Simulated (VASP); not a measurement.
# Cu (Fm-3m) in VASP: a series of runs

Cu is run at these levels: PBE+D4; tasks: single point, relaxation of cell and atoms.

Everything below comes from runs of VASP 6.6.1. Logs are shortened: lines on timing, memory, paths and dates and some standing lists are left out, and cuts for length are marked.

## Step 1: The cell of the first run

It takes space group Fm-3m (No. 225, cubic). The conventional cell has a = 3.572 Å, b = 3.572 Å, c = 3.572 Å, α = 90.00°, β = 90.00°, γ = 90.00°. Within 3.3 Å of Cu (site symmetry m-3m) lie 12 Cu at 2.53 Å.

## Step 2: Single point, PBE+D4

Input file INCAR:

```
PREC     = Accurate       # precision mode
ENCUT    = 600            # plane-wave cutoff, eV
EDIFF    = 1E-6           # SCF threshold, eV
ISMEAR   = 0              # smearing method
SIGMA    = 0.1            # smearing width, eV
LREAL    = F              # projectors in reciprocal space
LASPH    = T              # aspherical terms in the spheres
NELM     = 120            # most SCF steps
ALGO     = Normal         # electronic algorithm
ISIF     = 2              # what is computed and relaxed
LWAVE    = F              # write WAVECAR
LCHARG   = F              # write CHGCAR
GGA      = PE             # functional
IVDW     = 13             # dispersion correction
NBANDS   = 12             # bands
GGA_COMPAT= F
```

Input file KPOINTS:

```
regular mesh
0
Gamma
  20 20 20
```

Input file POSCAR:

```
Cu
1.0
    0.0000000000      1.7861594487      1.7861594487
    1.7861594487      0.0000000000      1.7861594487
    1.7861594487      1.7861594487      0.0000000000
Cu
1
Direct
    0.0000000000      0.0000000000      0.0000000000
```

Potentials or basis: VASP PAW PBE potentials, release 64 (Cu).

The run is started by

```sh
> cat potpaw_PBE.64/Cu/POTCAR > POTCAR
> mpirun -np 1 vasp_std > vasp.out
```

OUTCAR:

```text
PREC = Accurate
   ENCUT = 600
   EDIFF = 1E-6
   ISMEAR = 0
   LREAL = F
   LASPH = T
   NELM = 120
   ISIF = 2
   GGA = PE
   IVDW = 13

 ion  position               nearest neighbor table
   1  0.000  0.000  0.000-

  LATTYP: Found a face centered cubic cell.
 ALAT       =     3.5723188974

  Lattice vectors:

 A1 = (   0.0000000000,   1.7861594487,   1.7861594487)
 A2 = (   1.7861594487,   0.0000000000,   1.7861594487)
 A3 = (   1.7861594487,   1.7861594487,   0.0000000000)

Analysis of symmetry for initial positions (statically):
=====================================================================
 Subroutine PRICEL returns:
 Original cell was already a primitive cell.

 Routine SETGRP: Setting up the symmetry group for a
 face centered cubic supercell.

 Subroutine GETGRP returns: Found 48 space group operations
 (whereof 48 operations were pure point group operations)
 out of a pool of 48 trial point group operations.

The static configuration has the point symmetry O_h .

Analysis of symmetry for dynamics (positions and initial velocities):
=====================================================================
 Subroutine PRICEL returns:
 Original cell was already a primitive cell.

 Routine SETGRP: Setting up the symmetry group for a
 face centered cubic supercell.

 Subroutine GETGRP returns: Found 48 space group operations
 (whereof 48 operations were pure point group operations)
 out of a pool of 48 trial point group operations.

The dynamic configuration has the point symmetry O_h .

 Subroutine INISYM returns: Found 48 space group operations
 (whereof 48 operations are pure point group operations),
 and found     1 'primitive' translations

----------------------------------------------------------------------------------------

                                     Primitive cell

  volume of cell :      11.3970

  direct lattice vectors                    reciprocal lattice vectors
     0.000000000  1.786159449  1.786159449    -0.279930216  0.279930216  0.279930216
     1.786159449  0.000000000  1.786159449     0.279930216 -0.279930216  0.279930216
     1.786159449  1.786159449  0.000000000     0.279930216  0.279930216 -0.279930216

  length of vectors
     2.526010917  2.526010917  2.526010917     0.484853356  0.484853356  0.484853356

  position of ions in fractional coordinates (direct lattice)
     0.000000000  0.000000000  0.000000000

  ion indices of the primitive-cell ions
   primitive index   ion index
                 1           1

----------------------------------------------------------------------------------------

 KPOINTS: regular mesh

Automatic generation of k-mesh.
 Grid dimensions read from file:
 generate k-points for:   20   20   20

 Generating k-lattice:

  Cartesian coordinates                     Fractional coordinates (reciprocal lattice)
    -0.013996511  0.013996511  0.013996511     0.050000000  0.000000000  0.000000000
     0.013996511 -0.013996511  0.013996511     0.000000000  0.050000000  0.000000000
     0.013996511  0.013996511 -0.013996511     0.000000000  0.000000000  0.050000000

  Length of vectors
     0.024242668  0.024242668  0.024242668

  Shift w.r.t. Gamma in fractional coordinates (k-lattice)
     0.000000000  0.000000000  0.000000000

 Subroutine IBZKPT returns following result:
 ===========================================

 Found    256 irreducible k-points:

 Following reciprocal coordinates:
            Coordinates               Weight
  0.000000  0.000000  0.000000      1.000000
  0.050000  0.000000  0.000000      8.000000
  0.100000  0.000000  0.000000      8.000000
  0.150000  0.000000  0.000000      8.000000
  0.200000  0.000000  0.000000      8.000000
  0.250000  0.000000  0.000000      8.000000
[... 16 lines left out ...]
 -0.400000  0.050000  0.000000     24.000000
 -0.350000  0.050000  0.000000     24.000000
 [... further k-points ...]
   k-points           NKPTS =    256   k-points in BZ     NKDIM =    256   number of bands    NBANDS=     12
   number of dos      NEDOS =    301   number of ions     NIONS =      1
   total plane-waves  NPLWV =   8000
   dimension x,y,z NGX =    20 NGY =   20 NGZ =   20
   dimension x,y,z NGXF=    40 NGYF=   40 NGZF=   40
   ions per type =               1
   NGX,Y,Z   is equivalent  to a cutoff of  13.16, 13.16, 13.16 a.u.
   NGXF,Y,Z  is equivalent  to a cutoff of  26.33, 26.33, 26.33 a.u.
 SYSTEM =  unknown system
   PREC   = accura    normal or accurate (medium, high low for compatibility)
   ISTART =      0    job   : 0-new  1-cont  2-samecut
   ICHARG =      2    charge: 1-file 2-atom 10-const
   ISPIN  =      1    spin polarized calculation?
   LNONCOLLINEAR =      F non collinear calculations
   LSORBIT =      F    spin-orbit coupling
   LASPH  =      T    aspherical Exc in radial PAW
   ENCUT  =  600.0 eV  44.10 Ry    6.64 a.u.   5.05  5.05  5.05*2*pi/ulx,y,z
   NELM   =    120;   NELMIN=  2; NELMDL= -5     # of ELM steps
   EDIFF  = 0.1E-05   stopping-criterion for ELM
   LREAL  =      F    real-space projection
   EDIFFG = 0.1E-04   stopping-criterion for IOM
   NSW    =      0    number of steps for IOM
   IBRION =     -1    ionic relax: 0-MD 1-quasi-New 2-CG
   NFREE  =      0    steps in history (QN), initial steepest desc. (CG)
   ISIF   =      2    stress and relaxation
   ISYM   =      2    0-nonsym 1-usesym 2-fastsym
   POTIM  = 0.5000    time-step for ionic-motion
   TEBEG  =    0.0;   TEEND  =   0.0 temperature during run
   PSTRESS=    0.0 pullay stress
   NELECT =      11.0000    total number of electrons
   NUPDOWN=      -1.0000    fix difference up-down
   EMIN   =  10.00;   EMAX   =-10.00  energy-range for DOS
   EFERMI =   0.00;   METHOD = LEGACY
   ISMEAR =     0;   SIGMA  =   0.10  broadening in eV -4-tet -1-fermi 0-gaus
   EFERMI_NEDOS =   21; number of points for ismear=-14 and -15
   IALGO  =     38    algorithm
   IMIX   =      4    mixing-type and parameters
     AMIX     =   0.40;   BMIX     =  1.00
     AMIX_MAG =   1.60;   BMIX_MAG =  1.00
  volume/ion in A,a.u.               =      11.40        76.91
  Fermi-wavevector in a.u.,A,eV,Ry     =   1.617865  3.057321 35.613057  2.617486
  Thomas-Fermi vector in A             =   2.712220
   LORBIT       =      0    0 simple, 1 ext, 2 COOP (PROOUT), +10 PAW based schemes
   GGA     = PE    functional components
   LHFCALC =     F    Hartree Fock is set to
   AEXX    =    0.0000 exact exchange contribution
   IVDW    =    13    specifies the selected vdW correction
   LEPSILON=     F    determine dielectric tensor
   LRPA    =     F    only Hartree local field effects (RPA)
 non-spin polarized calculation
 Gauss-broadening in eV      SIGMA  =   0.10
  energy-cutoff  :      600.00
  volume of cell :       11.40
 maximum number of plane-waves:       392
   NGX =  9   NGY =  9   NGZ =  9

 number of electron      11.0000013 magnetization

 Free energy of the ion-electron system (eV)
  ---------------------------------------------------
  ext. energy  EPLUGINS =         0.00000000
  ---------------------------------------------------
  free energy    TOTEN  =        -3.71463301 eV

  energy without entropy =       -3.71336221  energy(sigma->0) =       -3.71399761

 E-fermi :   8.0121     XC(G=0): -12.9340

 val. band max:        8.0107592824   @ k =   0.5000   0.2500   0.1000
 cond. band min:       8.0601581915   @ k =  -0.4500   0.1000   0.0000
 fundamental gap:      0.0493989091
 Fermi energy:         8.0120935632

 k-point     1 :       0.0000    0.0000    0.0000
  band No.  band energies     occupation
      1      -1.5905      2.00000
      2       4.8982      2.00000
      3       4.8982      2.00000
      4       4.8982      2.00000
      5       5.7671      2.00000
      6       5.7671      2.00000
      7      30.9141      0.00000
      8      33.8382      0.00000
      9      33.8382      0.00000
     10      33.8382      0.00000
     11      36.3644      0.00000
     12      36.3644      0.00000

 k-point     2 :       0.0500    0.0000    0.0000
  band No.  band energies     occupation
      1      -1.4969      2.00000
      2       4.8774      2.00000
      3       4.9165      2.00000
      4       4.9165      2.00000
      5       5.7596      2.00000
      6       5.7596      2.00000
      7      30.4576      0.00000
      8      32.5455      0.00000
      9      33.5304      0.00000
     10      33.5304      0.00000
     11      36.8012      0.00000
     12      36.8012      0.00000

 k-point     3 :       0.1000    0.0000    0.0000
  band No.  band energies     occupation
      1      -1.2187      2.00000
      2       4.8198      2.00000
      3       4.9658      2.00000
      4       4.9658      2.00000
      5       5.7428      2.00000
      6       5.7428      2.00000
      7      28.5095      0.00000
      8      31.7714      0.00000
      9      32.9339      0.00000
     10      32.9339      0.00000
     11      37.7477      0.00000
     12      37.7477      0.00000

 k-point     4 :       0.1500    0.0000    0.0000
  band No.  band energies     occupation
      1      -0.7647      2.00000
      2       4.7398      2.00000
      3       5.0265      2.00000
      4       5.0265      2.00000
      5       5.7349      2.00000
      6       5.7349      2.00000
      7      25.9269      0.00000
      8      31.5027      0.00000
      9      32.3379      0.00000
     10      32.3379      0.00000
     11      38.1754      0.00000
     12      38.6346      0.00000

 k-point     5 :       0.2000    0.0000    0.0000
  band No.  band energies     occupation
      1      -0.1527      2.00000
      2       4.6621      2.00000
      3       5.0667      2.00000
      4       5.0667      2.00000
      5       5.7652      2.00000
      6       5.7652      2.00000
      7      23.3132      0.00000
      8      31.2123      0.00000
      9      31.8228      0.00000
     10      31.8228      0.00000
     11      38.1802      0.00000
     12      38.2854      0.00000
[... 228 lines left out ...]
      1       2.8014      2.00000
      2       4.8284      2.00000
      3       4.8942      2.00000
      4       5.9826      2.00000
      5       6.3691      2.00000
      6       7.3306      2.00000
      7      12.0783      0.00000
      8      28.6939      0.00000
      9      29.8779      0.00000
     10      30.0572      0.00000
     11      34.5153      0.00000
     12      34.7099      0.00000

 k-point    22 :      -0.4500    0.0500    0.0000
  band No.  band energies     occupation
      1       2.7847      2.00000
      2       4.8368      2.00000
      3       4.8947      2.00000
      4       5.9614      2.00000
      5       6.3301      2.00000
      6       7.2122      2.00000
      7      12.3128      0.00000
      8      28.4482      0.00000
      9      30.0215      0.00000
     10      30.3872      0.00000
     11      34.1287      0.00000
     12      34.9706      0.00000

 k-point    23 :      -0.4000    0.0500    0.0000
  band No.  band energies     occupation
      1       2.6449      2.00000
      2       4.8709      2.00000
      3       4.9201      2.00000
      4       5.6357      2.00000
      5       6.2359      2.00000
      6       6.7064      2.00000
      7      13.6562      0.00000
      8      28.2823      0.00000
      9      30.2273      0.00000
     10      31.0510      0.00000
     11      33.9428      0.00000
     12      35.3559      0.00000

 k-point    24 :      -0.3500    0.0500    0.0000
  band No.  band energies     occupation
      1       2.2950      2.00000
      2       4.9245      2.00000
      3       4.9668      2.00000
      4       5.0921      2.00000
      5       6.0995      2.00000
      6       6.3941      2.00000
      7      15.5317      0.00000
      8      28.2378      0.00000
      9      30.6161      0.00000
     10      31.7972      0.00000
     11      34.0174      0.00000
     12      35.8173      0.00000

 [... further k-points ...]

------------------------ aborting loop because EDIFF is reached ----------------------------------------

  DFT-D4 for vdW energy calculation

  Edisp (eV):   -0.57935

  FORCE on cell =-STRESS in cart. coord.  units (eV):
  Direction    XX          YY          ZZ          XY          YZ          ZX
  --------------------------------------------------------------------------------------
  -------------------------------------------------------------------------------------
  Total       0.05102     0.05102     0.05102    -0.00000    -0.00000     0.00000
  in kB       7.17214     7.17214     7.17214    -0.00000    -0.00000     0.00000
  external pressure =        7.17 kB  Pullay stress =        0.00 kB

 VOLUME and BASIS-vectors are now :
 -----------------------------------------------------------------------------
  energy-cutoff  :      600.00
  volume of cell :       11.40
      direct lattice vectors                 reciprocal lattice vectors
     0.000000000  1.786159449  1.786159449    -0.279930216  0.279930216  0.279930216
     1.786159449  0.000000000  1.786159449     0.279930216 -0.279930216  0.279930216
     1.786159449  1.786159449  0.000000000     0.279930216  0.279930216 -0.279930216

 POSITION                                       TOTAL-FORCE (eV/Angst)
 -----------------------------------------------------------------------------------
      0.00000      0.00000      0.00000         0.000000      0.000000      0.000000
 -----------------------------------------------------------------------------------
    total drift:                                0.000000      0.000000      0.000000

  FREE ENERGIE OF THE ION-ELECTRON SYSTEM (eV)
  ---------------------------------------------------
  free  energy   TOTEN  =        -4.2939786475 eV

  energy  without entropy=       -4.2927078444  energy(sigma->0) =       -4.29334325
```

It took 26 s on 1 thread of Intel Xeon 8481C, shared host; peak memory 0.16 GiB.

What came out:

```yaml
Free_energy: -4.2940 eV
Pressure: 0.7 GPa
Band_gap_on_the_k_mesh: zero (an odd number of electrons rules out a gap without spin polarisation)
Dispersion_energy_per_atom: -0.579 eV
```

## Step 3: Single point, PBE+D4

Input file INCAR:

```
SYSTEM = Cu
PREC = Accurate
ENCUT = 600
EDIFF = 1E-6
ISMEAR = 0
SIGMA = 0.1
LREAL = .FALSE.
LASPH = .TRUE.
NELM = 120
ALGO = Normal
ISIF = 2
LWAVE = .FALSE.
LCHARG = .TRUE.
GGA = PE
IVDW = 13
LELF = .TRUE.
LVHAR = .TRUE.
NBANDS = 12
GGA_COMPAT = .FALSE.
```

Input file KPOINTS:

```
Automatic mesh
0
G
  8 8 8
  0 0 0
```

Input file POSCAR:

```
Cu
1.0
    0.0000000000      1.7850000000      1.7850000000
    1.7850000000      0.0000000000      1.7850000000
    1.7850000000      1.7850000000      0.0000000000
Cu
1
Direct
    0.0000000000      0.0000000000      0.0000000000
```

Potentials or basis: VASP PAW PBE potentials, release 64 (Cu).

The run is started by

```sh
> cat potpaw_PBE.64/Cu/POTCAR > POTCAR
> mpirun -np 1 vasp_std > vasp.out
```

Wall time 10 s (1 thread of Intel Xeon 8481C, shared host); peak memory 0.12 GiB.

Results (log left out):

* Free energy: -4.2597 eV
* Pressure: 2.0 GPa
* Band gap on the k mesh: zero (an odd number of electrons rules out a gap without spin polarisation)
* Dispersion energy per atom: -0.580 eV

Levels at points of the mesh, in eV from the Fermi level:
| k point | band 3 | band 4 | band 5 | band 6 | band 7 | band 8 | band 9 | band 10 |
| --- | --- | --- | --- | --- | --- | --- | --- | --- |
| (0.00, 0.00, 0.00) | -3.08 | -3.08 | -2.21 | -2.21 | 22.95 | 25.89 | 25.89 | 25.89 |
| (0.50, 0.00, 0.00) | -3.12 | -1.61 | -1.61 | -1.06 | 4.01 | 21.42 | 22.72 | 22.72 |
| (0.50, 0.50, 0.00) | -1.63 | -1.45 | -1.45 | 1.52 | 7.44 | 13.43 | 13.43 | 18.02 |

Caveat: the k points lie up to 0.38 Å⁻¹ apart, too coarse for converged energies and pressures of a metal.

[end of part 1 of 2]

The gap in the log of VASP goes by the Fermi energy; the results here count the filled bands.